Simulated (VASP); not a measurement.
# VN (Fm-3m) in VASP: single point with PBE+U

Aim: the single point of VN with PBE+U.

All numbers are computed with VASP 6.6.1; they aren't measurements. Logs are shortened: lines on timing, memory, paths and dates and some standing lists are left out, and cuts for length are marked.

### 1 The cell of the first run

It takes space group Fm-3m (No. 225, cubic). Conventional cell: a = 4.124 Å, b = 4.124 Å, c = 4.124 Å, α = 90.00°, β = 90.00°, γ = 90.00°. Within 2.7 Å of V (site symmetry m-3m) lie 6 N at 2.06 Å. Within 2.7 Å of N (site symmetry m-3m) lie 6 V at 2.06 Å.

### 2 Single point, PBE+U, collinear spin, antiferromagnetic start

Input file INCAR:

```
  ALGO = Normal
  EDIFF = 1E-6
  ENCUT = 600
  GGA = PE
  GGA_COMPAT = F
  ISIF = 2
  ISMEAR = 0
  ISPIN = 2
  ISYM = 0
  LASPH = T
  LCHARG = F
  LDAU = T
  LDAUJ = 0 0
  LDAUL = 2 -1
  LDAUPRINT = 1
  LDAUTYPE = 2
  LDAUU = 6.8 0
  LMAXMIX = 4
  LORBIT = 11
  LREAL = F
  LWAVE = F
  MAGMOM = 1.67 -1.67 -0.01 0.01
  NBANDS = 30
  NELM = 200
  PREC = Accurate
  SIGMA = 0.1
```

Input file KPOINTS:

```
k-points
0
Gamma
  9 6 8
```

Input file POSCAR:

```
VN
1.0
    0.0000000000     -2.0620000000     -2.0620000000
   -4.1240000000     -2.0620000000     -2.0620000000
    0.0000000000      2.0620000000     -2.0620000000
V N
2 2
Direct
    0.5000000000      0.0000000000      0.5000000000
    0.5000000000      0.5000000000      0.0000000000
    0.0000000000      0.0000000000      0.0000000000
    0.0000000000      0.5000000000      0.5000000000
```

Potentials or basis: VASP PAW PBE potentials, release 64 (V_sv, N).

Launch:

```bash
cat potpaw_PBE.64/V_sv/POTCAR potpaw_PBE.64/N/POTCAR > POTCAR
mpirun -np 1 vasp_std > vasp.out
```

OUTCAR:

```text
EDIFF = 1E-6
   ENCUT = 600
   GGA = PE
   ISIF = 2
   ISMEAR = 0
   ISPIN = 2
   ISYM = 0
   LASPH = T
   LORBIT = 11
   LREAL = F
   NELM = 200
   PREC = Accurate

 ion  position               nearest neighbor table
   1  0.500  0.000  0.500-   3 2.06   3 2.06   4 2.06   3 2.06   4 2.06   3 2.06   2 2.92   2 2.92
                             2 2.92   2 2.92   2 2.92   2 2.92   2 2.92   2 2.92
   2  0.500  0.500  0.000-   4 2.06   4 2.06   3 2.06   3 2.06   4 2.06   4 2.06   1 2.92   1 2.92
                             1 2.92   1 2.92   1 2.92   1 2.92   1 2.92   1 2.92
   3  0.000  0.000  0.000-   1 2.06   1 2.06   2 2.06   1 2.06   2 2.06   1 2.06
   4  0.000  0.500  0.500-   2 2.06   2 2.06   1 2.06   1 2.06   2 2.06   2 2.06

IMPORTANT INFORMATION: All symmetrisations will be switched off!
NOSYMM: (Re-)initialisation of all symmetry stuff for point group C_1.

----------------------------------------------------------------------------------------

                                     Primitive cell

  volume of cell :      35.0692

  direct lattice vectors                    reciprocal lattice vectors
     0.000000000 -2.062000000 -2.062000000     0.242483026 -0.242483026 -0.242483026
    -4.124000000 -2.062000000 -2.062000000    -0.242483026  0.000000000  0.000000000
     0.000000000  2.062000000 -2.062000000     0.000000000  0.242483026 -0.242483026

  length of vectors
     2.916108366  5.050847850  2.916108366     0.419992921  0.242483026  0.342922784

  position of ions in fractional coordinates (direct lattice)
     0.500000000  0.000000000  0.500000000
     0.500000000  0.500000000  0.000000000
     0.000000000  0.000000000  0.000000000
     0.000000000  0.500000000  0.500000000

  ion indices of the primitive-cell ions
   primitive index   ion index
                 1           1
                 2           2
                 3           3
                 4           4

[... 195 lines left out ...]
  o =  0.1018  v =  0.0000  0.0000  0.0000  0.0000  0.0000  0.0092 -0.9999  0.0021  0.0093 -0.0036      0.0000  0.0000  0.0000  0.0000  0.0000  0.0000  0.0000  0.0000  0.0000  0.0000
  o =  0.2054  v = -0.0001 -0.0001  0.4999 -0.0001 -0.8661  0.0000  0.0000  0.0000  0.0000  0.0000      0.0000  0.0000  0.0000  0.0000  0.0000  0.0000  0.0000  0.0000  0.0000  0.0000
  o =  0.2214  v =  0.0000  0.0000  0.0000  0.0000  0.0000  0.0013 -0.0041 -0.5002  0.0013  0.8659      0.0000  0.0000  0.0000  0.0000  0.0000  0.0000  0.0000  0.0000  0.0000  0.0000
  o =  0.2289  v =  0.0004  0.0000 -0.8661 -0.0004 -0.4999  0.0000  0.0000  0.0000  0.0000  0.0000      0.0000  0.0000  0.0000  0.0000  0.0000  0.0000  0.0000  0.0000  0.0000  0.0000
  o =  0.2608  v =  0.0000  0.0000  0.0000  0.0000  0.0000  0.0025  0.0000 -0.8659 -0.0025 -0.5002      0.0000  0.0000  0.0000  0.0000  0.0000  0.0000  0.0000  0.0000  0.0000  0.0000
  o =  0.9168  v =  0.0000  0.0000  0.0000  0.0000  0.0000  0.7094  0.0131  0.0009  0.7047 -0.0015      0.0000  0.0000  0.0000  0.0000  0.0000  0.0000  0.0000  0.0000  0.0000  0.0000
  o =  0.9184  v =  0.0000  0.0000  0.0000  0.0000  0.0000 -0.7047  0.0001 -0.0030  0.7095 -0.0018      0.0000  0.0000  0.0000  0.0000  0.0000  0.0000  0.0000  0.0000  0.0000  0.0000

 number of electron      36.0000008 magnetization      -0.0000401

 Free energy of the ion-electron system (eV)
  ---------------------------------------------------
  ext. energy  EPLUGINS =         0.00000000
  ---------------------------------------------------
  free energy    TOTEN  =       -28.09444398 eV

  energy without entropy =      -28.09147789  energy(sigma->0) =      -28.09296093

 E-fermi :  10.9551     XC(G=0): -13.4682

 val. band max:       10.8977619906   @ k =  -0.4444   0.5000   0.1250
 cond. band min:      10.9563141327   @ k =   0.1111   0.1667   0.5000
 fundamental gap:      0.0585521421
 Fermi energy:        10.9551011581

 spin component 1

 k-point     1 :       0.0000    0.0000    0.0000
  band No.  band energies     occupation
      1     -54.2004      1.00000
      2     -52.4179      1.00000
      3     -28.1028      1.00000
      4     -28.1020      1.00000
      5     -27.8356      1.00000
      6     -26.6146      1.00000
[... 1577 lines left out ...]
     29      26.8172      0.00000
     30      27.0727      0.00000

 [... further k-points ...]

------------------------ aborting loop because EDIFF is reached ----------------------------------------

  FORCE on cell =-STRESS in cart. coord.  units (eV):
  Direction    XX          YY          ZZ          XY          YZ          ZX
  --------------------------------------------------------------------------------------
  -------------------------------------------------------------------------------------
  Total       15.6429748      9.8590862      9.8594310     -0.0061212      0.0306810     -0.0062452
  in kB      714.6673687    450.4237410    450.4394910     -0.2796531      1.4016956     -0.2853178
  external PRESSURE =     538.5102002 kB  Pullay stress =       0.0000000 kB

 VOLUME and BASIS-vectors are now :
 -----------------------------------------------------------------------------
  energy-cutoff  :      600.00
  volume of cell :       35.07
      direct lattice vectors                 reciprocal lattice vectors
     0.000000000 -2.062000000 -2.062000000     0.242483026 -0.242483026 -0.242483026
    -4.124000000 -2.062000000 -2.062000000    -0.242483026  0.000000000  0.000000000
     0.000000000  2.062000000 -2.062000000     0.000000000  0.242483026 -0.242483026

 POSITION                                       TOTAL-FORCE (eV/Angst)
 -----------------------------------------------------------------------------------
      0.00000      0.00000     -2.06200        -0.000000      0.000000      0.000000
     -2.06200     -2.06200     -2.06200         0.000000     -0.000000      0.000000
      0.00000      0.00000      0.00000        -0.000000     -0.000000     -0.000000
     -2.06200      0.00000     -2.06200         0.000000      0.000000     -0.000000
 -----------------------------------------------------------------------------------
    total drift:                                0.000000     -0.000000      0.000000

  FREE ENERGIE OF THE ION-ELECTRON SYSTEM (eV)
  ---------------------------------------------------
  free  energy   TOTEN  =       -28.0944439770 eV

  energy  without entropy=      -28.0914778873  energy(sigma->0) =      -28.09296093

 total charge

# of ion       s       p       d       tot
------------------------------------------
    1        2.267   6.310   3.008  11.585
    2        2.267   6.310   3.008  11.585
    3        1.237   2.616   0.000   3.853
    4        1.237   2.616   0.000   3.853
--------------------------------------------------
tot          7.007  17.852   6.016  30.876

 magnetization (x)

# of ion       s       p       d       tot
------------------------------------------
    1        0.007   0.017   1.792   1.815
    2       -0.007  -0.017  -1.792  -1.815
    3       -0.003  -0.040   0.000  -0.043
    4        0.003   0.040   0.000   0.043
--------------------------------------------------
tot         -0.000  -0.000  -0.000  -0.000
```

Run time: 14 min. Hardware: 1 thread of Oxide Virtual Turin-like, shared host; peak memory 0.44 GiB.

What came out:

| Property | Result |
| --- | --- |
| Free energy | -28.0944 eV |
| Pressure | 53.9 GPa |
| Band gap on the k mesh | zero (filled and empty bands overlap) |
| Net moment | 0.00 μB per cell |
| Site moments | V +1.81, -1.81; N -0.04, +0.04 μB |
| Valence electrons inside the program's atomic spheres | V 11.59; N 3.85 |

Stress tensor (GPa, compression positive):
```
71.47 -0.03 -0.03
-0.03 45.04  0.14
-0.03  0.14 45.04
```

Levels at points of the mesh, in eV from the Fermi level:
Spin up:
```csv
k point,band 15,band 16,band 17,band 18,band 19,band 20,band 21,band 22
"(0.00, 0.00, 0.00)",-2.16,-1.06,-0.65,-0.65,-0.44,1.60,1.70,2.70
"(0.00, 0.50, 0.00)",-1.69,-1.69,-0.32,-0.10,-0.09,0.62,1.76,3.00
"(0.00, 0.00, 0.50)",-3.73,-3.47,-2.80,0.25,3.47,4.57,4.58,5.25
"(0.00, 0.50, 0.50)",-3.90,-3.78,-1.37,-0.56,3.56,4.75,5.67,6.17
```
Spin down:
| k point | band 14 | band 15 | band 16 | band 17 | band 18 | band 19 | band 20 | band 21 | band 22 | band 23 |
| --- | --- | --- | --- | --- | --- | --- | --- | --- | --- | --- |
| (0.00, 0.00, 0.00) | -2.16 | -2.16 | -1.06 | -0.65 | -0.65 | -0.44 | 1.60 | 1.70 | 2.70 | 3.20 |
| (0.00, 0.50, 0.00) | -3.94 | -1.69 | -1.69 | -0.32 | -0.10 | -0.09 | 0.62 | 1.76 | 3.00 | 5.25 |
| (0.00, 0.00, 0.50) | -4.00 | -3.73 | -3.47 | -2.80 | 0.25 | 3.47 | 4.57 | 4.58 | 5.25 | 5.33 |
| (0.00, 0.50, 0.50) | -4.13 | -3.90 | -3.78 | -1.37 | -0.56 | 3.56 | 4.75 | 5.67 | 6.17 | 7.10 |

Eigenvalues of the final occupation matrices:
```
    site  spin  trace               eigenvalues
site 1 d     1   2.42  0.10 0.22 0.26 0.92 0.92
site 1 d     2   0.62  0.05 0.05 0.08 0.21 0.23
site 2 d     1   0.62  0.05 0.05 0.08 0.21 0.23
site 2 d     2   2.42  0.10 0.22 0.26 0.92 0.92
```

Caveat: the stress differs along the axes, from 45 to 71 GPa; the antiferromagnetic order is the one typed at the start, and another may lie lower. The state reached can hang on the start; a lower one may exist.

The gap in the log of VASP goes by the Fermi energy; the results here count the filled bands.